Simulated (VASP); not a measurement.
# KTaO3 (Pm-3m) in VASP: a series of runs

KTaO3 is run at these levels: PBEsol; tasks: electric field gradients.

Program: VASP 6.6.1. These are calculated values, not measurements. Logs are shortened: lines on timing, memory, paths and dates and some standing lists are left out, and cuts for length are marked.

## 1. The cell of the first run

It takes space group Pm-3m (No. 221, cubic). Conventional cell: a = 3.988 Å, b = 3.988 Å, c = 3.988 Å, α = 90.00°, β = 90.00°, γ = 90.00°. K (site symmetry m-3m) has 12 O at 2.82 Å and 8 Ta at 3.45 Å within 3.7 Å. Within 2.6 Å of Ta (site symmetry m-3m) lie 6 O at 1.99 Å. Within 2.6 Å of O (site symmetry 4/mmm) lie 2 Ta at 1.99 Å.

## 2. Electric field gradients, PBEsol

Input file INCAR:

```
SYSTEM = KTaO3
PREC     = Accurate       ! precision mode
ENCUT    = 520            ! plane-wave cutoff, eV
EDIFF    = 1E-8           ! SCF threshold, eV
ISMEAR   = -1             ! smearing method
SIGMA    = 0.02           ! smearing width, eV
LREAL    = .False.        ! projectors in reciprocal space
LASPH    = .True.         ! aspherical terms in the spheres
NELM     = 120            ! most SCF steps
ALGO     = Normal         ! electronic algorithm
ISIF     = 2              ! what is computed and relaxed
LWAVE    = .False.        ! write WAVECAR
LCHARG   = .False.        ! write CHGCAR
GGA      = PS             ! functional
LEFG     = .True.       
NBANDS   = 27             ! bands
GGA_COMPAT= .False.
```

Input file KPOINTS:

```
Automatic mesh
0
Gamma
  3 3 3
  0 0 0
```

Input file POSCAR:

```
KTaO3
1.0
    3.9883000000      0.0000000000      0.0000000000
    0.0000000000      3.9883000000      0.0000000000
    0.0000000000      0.0000000000      3.9883000000
K Ta O
1 1 3
Direct
    0.5000000000      0.5000000000      0.5000000000
    0.0000000000      0.0000000000      0.0000000000
    0.5000000000      0.0000000000      0.0000000000
    0.0000000000      0.5000000000      0.0000000000
    0.0000000000      0.0000000000      0.5000000000
```

Potentials or basis: VASP PAW PBE potentials, release 64 (K_sv, Ta_pv, O).

Command:

```
> cat potpaw_PBE.64/K_sv/POTCAR potpaw_PBE.64/Ta_pv/POTCAR potpaw_PBE.64/O/POTCAR > POTCAR
> mpirun -np 1 vasp_std > vasp.out
```

OUTCAR:

```text
SYSTEM = KTaO3
   PREC = Accurate
   ENCUT = 520
   EDIFF = 1E-8
   ISMEAR = -1
   LREAL = .False.
   LASPH = .True.
   NELM = 120
   ISIF = 2
   GGA = PS

 ion  position               nearest neighbor table
   1  0.500  0.500  0.500-   3 2.82   4 2.82   5 2.82   3 2.82   4 2.82   3 2.82   5 2.82   3 2.82
                             4 2.82   5 2.82   4 2.82   5 2.82   2 3.45   2 3.45   2 3.45   2 3.45
   2  0.000  0.000  0.000-   3 1.99   4 1.99   5 1.99   5 1.99   4 1.99   3 1.99   1 3.45   1 3.45
                             1 3.45   1 3.45   1 3.45   1 3.45   1 3.45   1 3.45
   3  0.500  0.000  0.000-   2 1.99   2 1.99   1 2.82   1 2.82   1 2.82   1 2.82
   4  0.000  0.500  0.000-   2 1.99   2 1.99   1 2.82   1 2.82   1 2.82   1 2.82
   5  0.000  0.000  0.500-   2 1.99   2 1.99   1 2.82   1 2.82   1 2.82   1 2.82

  LATTYP: Found a simple cubic cell.
 ALAT       =     3.9883000000

  Lattice vectors:

 A1 = (   3.9883000000,   0.0000000000,   0.0000000000)
 A2 = (   0.0000000000,   3.9883000000,   0.0000000000)
 A3 = (   0.0000000000,   0.0000000000,   3.9883000000)

Analysis of symmetry for initial positions (statically):
=====================================================================
 Subroutine PRICEL returns:
 Original cell was already a primitive cell.

 Routine SETGRP: Setting up the symmetry group for a
 simple cubic supercell.

 Subroutine GETGRP returns: Found 48 space group operations
 (whereof 48 operations were pure point group operations)
 out of a pool of 48 trial point group operations.

The static configuration has the point symmetry O_h .

Analysis of symmetry for dynamics (positions and initial velocities):
=====================================================================
 Subroutine PRICEL returns:
 Original cell was already a primitive cell.

 Routine SETGRP: Setting up the symmetry group for a
 simple cubic supercell.

 Subroutine GETGRP returns: Found 48 space group operations
 (whereof 48 operations were pure point group operations)
 out of a pool of 48 trial point group operations.

The dynamic configuration has the point symmetry O_h .

 Subroutine INISYM returns: Found 48 space group operations
 (whereof 48 operations are pure point group operations),
 and found     1 'primitive' translations

----------------------------------------------------------------------------------------

                                     Primitive cell

  volume of cell :      63.4400

  direct lattice vectors                    reciprocal lattice vectors
     3.988300000  0.000000000  0.000000000     0.250733395  0.000000000  0.000000000
     0.000000000  3.988300000  0.000000000     0.000000000  0.250733395  0.000000000
     0.000000000  0.000000000  3.988300000     0.000000000  0.000000000  0.250733395

  length of vectors
     3.988300000  3.988300000  3.988300000     0.250733395  0.250733395  0.250733395

  position of ions in fractional coordinates (direct lattice)
     0.500000000  0.500000000  0.500000000
     0.000000000  0.000000000  0.000000000
     0.500000000  0.000000000  0.000000000
     0.000000000  0.500000000  0.000000000
     0.000000000  0.000000000  0.500000000

  ion indices of the primitive-cell ions
   primitive index   ion index
                 1           1
                 2           2
                 3           3
                 4           4
                 5           5

----------------------------------------------------------------------------------------

 KPOINTS: Automatic mesh

Automatic generation of k-mesh.
 Grid dimensions read from file:
 generate k-points for:    3    3    3

 Generating k-lattice:

  Cartesian coordinates                     Fractional coordinates (reciprocal lattice)
     0.083577798  0.000000000  0.000000000     0.333333333  0.000000000  0.000000000
     0.000000000  0.083577798  0.000000000     0.000000000  0.333333333  0.000000000
     0.000000000  0.000000000  0.083577798     0.000000000  0.000000000  0.333333333

  Length of vectors
     0.083577798  0.083577798  0.083577798

  Shift w.r.t. Gamma in fractional coordinates (k-lattice)
     0.000000000  0.000000000  0.000000000

 Subroutine IBZKPT returns following result:
 ===========================================

 Found      4 irreducible k-points:

 Following reciprocal coordinates:
            Coordinates               Weight
  0.000000  0.000000  0.000000      1.000000
  0.333333  0.000000  0.000000      6.000000
  0.333333  0.333333  0.000000     12.000000
  0.333333  0.333333  0.333333      8.000000
   k-points           NKPTS =      4   k-points in BZ     NKDIM =      4   number of bands    NBANDS=     27
   number of dos      NEDOS =    301   number of ions     NIONS =      5
   total plane-waves  NPLWV =  27000
   dimension x,y,z NGX =    30 NGY =   30 NGZ =   30
   dimension x,y,z NGXF=    60 NGYF=   60 NGZF=   60
   ions per type =               1   1   3
   NGX,Y,Z   is equivalent  to a cutoff of  12.51, 12.51, 12.51 a.u.
   NGXF,Y,Z  is equivalent  to a cutoff of  25.01, 25.01, 25.01 a.u.
 SYSTEM =  KTaO3
   PREC   = accura    normal or accurate (medium, high low for compatibility)
   ISTART =      0    job   : 0-new  1-cont  2-samecut
   ICHARG =      2    charge: 1-file 2-atom 10-const
   ISPIN  =      1    spin polarized calculation?
   LNONCOLLINEAR =      F non collinear calculations
   LSORBIT =      F    spin-orbit coupling
   LASPH  =      T    aspherical Exc in radial PAW
   ENCUT  =  520.0 eV  38.22 Ry    6.18 a.u.   7.42  7.42  7.42*2*pi/ulx,y,z
   NELM   =    120;   NELMIN=  2; NELMDL= -5     # of ELM steps
   EDIFF  = 0.1E-07   stopping-criterion for ELM
   LREAL  =      F    real-space projection
   EDIFFG = 0.1E-06   stopping-criterion for IOM
   NSW    =      0    number of steps for IOM
   IBRION =     -1    ionic relax: 0-MD 1-quasi-New 2-CG
   NFREE  =      0    steps in history (QN), initial steepest desc. (CG)
   ISIF   =      2    stress and relaxation
   ISYM   =      2    0-nonsym 1-usesym 2-fastsym
   POTIM  = 0.5000    time-step for ionic-motion
   TEBEG  =    0.0;   TEEND  =   0.0 temperature during run
   PSTRESS=    0.0 pullay stress
   NELECT =      38.0000    total number of electrons
   NUPDOWN=      -1.0000    fix difference up-down
   EMIN   =  10.00;   EMAX   =-10.00  energy-range for DOS
   EFERMI =   0.00;   METHOD = LEGACY
   ISMEAR =    -1;   SIGMA  =   0.02  broadening in eV -4-tet -1-fermi 0-gaus
   EFERMI_NEDOS =   21; number of points for ismear=-14 and -15
   IALGO  =     38    algorithm
   IMIX   =      4    mixing-type and parameters
     AMIX     =   0.40;   BMIX     =  1.00
     AMIX_MAG =   1.60;   BMIX_MAG =  1.00
  volume/ion in A,a.u.               =      12.69        85.62
  Fermi-wavevector in a.u.,A,eV,Ry     =   1.380008  2.607837 25.911228  1.904422
  Thomas-Fermi vector in A             =   2.504925
   LORBIT       =      0    0 simple, 1 ext, 2 COOP (PROOUT), +10 PAW based schemes
   GGA     = PS    functional components
   LHFCALC =     F    Hartree Fock is set to
   AEXX    =    0.0000 exact exchange contribution
   IVDW    =     0    specifies the selected vdW correction
   LEPSILON=     F    determine dielectric tensor
   LRPA    =     F    only Hartree local field effects (RPA)
 non-spin polarized calculation
  energy-cutoff  :      520.00
  volume of cell :       63.44
 maximum number of plane-waves:      1743
 NGX is ok and might be reduce to    30

 number of electron      37.9999976 magnetization

 Free energy of the ion-electron system (eV)
  ---------------------------------------------------
  ext. energy  EPLUGINS =         0.00000000
  ---------------------------------------------------
  free energy    TOTEN  =       -42.77464451 eV

  energy without entropy =      -42.77464451  energy(sigma->0) =      -42.77464451

 E-fermi :   1.8522     XC(G=0): -11.1398

 val. band max:        1.3983791774   @ k =   0.3333   0.3333   0.3333
 cond. band min:       3.7002825356   @ k =   0.0000   0.0000   0.0000
 fundamental gap:      2.3019033582
 Fermi energy:         1.8521933462

 k-point     1 :       0.0000    0.0000    0.0000
  band No.  band energies     occupation
      1     -32.4846      2.00000
      2     -32.4846      2.00000
      3     -32.4846      2.00000
      4     -25.4422      2.00000
      5     -15.8004      2.00000
      6     -15.0723      2.00000
[... 19 lines left out ...]
     26       9.5817      0.00000
     27       9.5817      0.00000

 k-point     2 :       0.3333    0.0000    0.0000
  band No.  band energies     occupation
      1     -32.5522      2.00000
      2     -32.4820      2.00000
      3     -32.4820      2.00000
      4     -25.4200      2.00000
      5     -15.6898      2.00000
      6     -15.0541      2.00000
[... 19 lines left out ...]
     26      10.6765      0.00000
     27      11.5869      0.00000

 k-point     3 :       0.3333    0.3333    0.0000
  band No.  band energies     occupation
      1     -32.5492      2.00000
      2     -32.5487      2.00000
      3     -32.4794      2.00000
      4     -25.4060      2.00000
      5     -15.4034      2.00000
      6     -14.5302      2.00000
[... 19 lines left out ...]
     26      11.9290      0.00000
     27      12.7020      0.00000

 k-point     4 :       0.3333    0.3333    0.3333
  band No.  band energies     occupation
      1     -32.5464      2.00000
      2     -32.5458      2.00000
      3     -32.5458      2.00000
      4     -25.3935      2.00000
      5     -14.6770      2.00000
      6     -14.4012      2.00000
[... 19 lines left out ...]
     26      12.8944      0.00000
     27      12.9024      0.00000

------------------------ aborting loop because EDIFF is reached ----------------------------------------

  FORCE on cell =-STRESS in cart. coord.  units (eV):
  Direction    XX          YY          ZZ          XY          YZ          ZX
  --------------------------------------------------------------------------------------
  -------------------------------------------------------------------------------------
  Total        0.2191223      0.2191223      0.2191223     -0.0000000     -0.0000000      0.0000000
  in kB        5.5339302      5.5339302      5.5339302     -0.0000000     -0.0000000      0.0000000
  external PRESSURE =       5.5339302 kB  Pullay stress =       0.0000000 kB

 VOLUME and BASIS-vectors are now :
 -----------------------------------------------------------------------------
  energy-cutoff  :      520.00
  volume of cell :       63.44
      direct lattice vectors                 reciprocal lattice vectors
     3.988300000  0.000000000  0.000000000     0.250733395  0.000000000  0.000000000
     0.000000000  3.988300000  0.000000000     0.000000000  0.250733395  0.000000000
     0.000000000  0.000000000  3.988300000     0.000000000  0.000000000  0.250733395

 POSITION                                       TOTAL-FORCE (eV/Angst)
 -----------------------------------------------------------------------------------
      1.99415      1.99415      1.99415         0.000000      0.000000      0.000000
      0.00000      0.00000      0.00000         0.000000      0.000000      0.000000
      1.99415      0.00000      0.00000         0.000000      0.000000      0.000000
      0.00000      1.99415      0.00000         0.000000      0.000000      0.000000
      0.00000      0.00000      1.99415         0.000000      0.000000      0.000000
 -----------------------------------------------------------------------------------
    total drift:                                0.000000     -0.000000      0.000000

  FREE ENERGIE OF THE ION-ELECTRON SYSTEM (eV)
  ---------------------------------------------------
  free  energy   TOTEN  =       -42.7746445134 eV

  energy  without entropy=      -42.7746445133  energy(sigma->0) =      -42.77464451

 Electric field gradients (V/A^2)
---------------------------------------------------------------------
 ion       V_xx      V_yy      V_zz      V_xy      V_xz      V_yz
---------------------------------------------------------------------
   1      -0.000    -0.000     0.000    -0.000    -0.000    -0.000
   2       0.000     0.000     0.000    -0.000    -0.000    -0.000
   3      13.841    -6.920    -6.920     0.000     0.000    -0.000
   4      -6.920    13.841    -6.920    -0.000     0.000     0.000
   5      -6.920    -6.920    13.841    -0.000     0.000    -0.000
---------------------------------------------------------------------

 Electric field gradients after diagonalization (V/A^2)
 (convention: |V_zz| > |V_xx| > |V_yy|)
----------------------------------------------------------------------
 ion       V_xx      V_yy      V_zz     asymmetry (V_yy - V_xx)/ V_zz
----------------------------------------------------------------------
   1      -0.000     0.000    -0.000      -1.186
   2       0.000     0.000     0.000      -0.328
   3      -6.920    -6.920    13.841       0.000
   4      -6.920    -6.920    13.841       0.000
   5      -6.920    -6.920    13.841       0.000
----------------------------------------------------------------------

           NMR quadrupolar parameters

 Cq : quadrupolar parameter    Cq=e*Q*V_zz/h
 eta: asymmetry parameters     (V_yy - V_xx)/ V_zz
 Q  : nuclear electric quadrupole moment in mb (millibarn)
----------------------------------------------------------------------
 ion       Cq(MHz)       eta       Q (mb)
----------------------------------------------------------------------
   1      -0.000      -1.186       1.000
   2       0.000      -0.328       1.000
   3       0.033       0.000       1.000
   4       0.033       0.000       1.000
   5       0.033       0.000       1.000
----------------------------------------------------------------------
```

It took 25 s on 1 thread of Intel Xeon 8259CL, shared host; peak memory 0.16 GiB.

Results:

* Free energy: -42.7746 eV
* Pressure: 0.6 GPa
* Band gap on the k mesh: 2.30 eV (least direct gap 2.63 eV)
* Largest electric field gradient by atom: K -0.0; Ta +0.0; O +13.8 V/Å²

Levels at points of the mesh, in eV from the valence-band top:
```tsv
k point	band 17	band 18	band 19	band 20	band 21	band 22
(0.00, 0.00, 0.00)	-0.33	-0.33	-0.33	2.30	2.30	2.30
```

Electric field gradients, principal values (V/Å²):
| atom | least | middle | greatest (by size) |
| --- | --- | --- | --- |
| 1 K | 0.000 | 0.000 | 0.000 |
| 2 Ta | 0.000 | 0.000 | 0.000 |
| 3 O | -6.920 | -6.920 | 13.841 |
| 4 O | -6.920 | -6.920 | 13.841 |
| 5 O | -6.920 | -6.920 | 13.841 |

Caveat: the k points lie up to 0.53 Å⁻¹ apart; without QUAD_EFG the Cq values of the log hold for a quadrupole moment of 1 mb, not for the nuclei; the PAW data sets were made with another functional, which shifts forces and pressure a little; spin-orbit coupling is left out, which moves the levels of the heavy elements; an odd mesh through Γ misses points on the zone boundary, where band edges can lie.

(Part 1 of 2 ends here.)
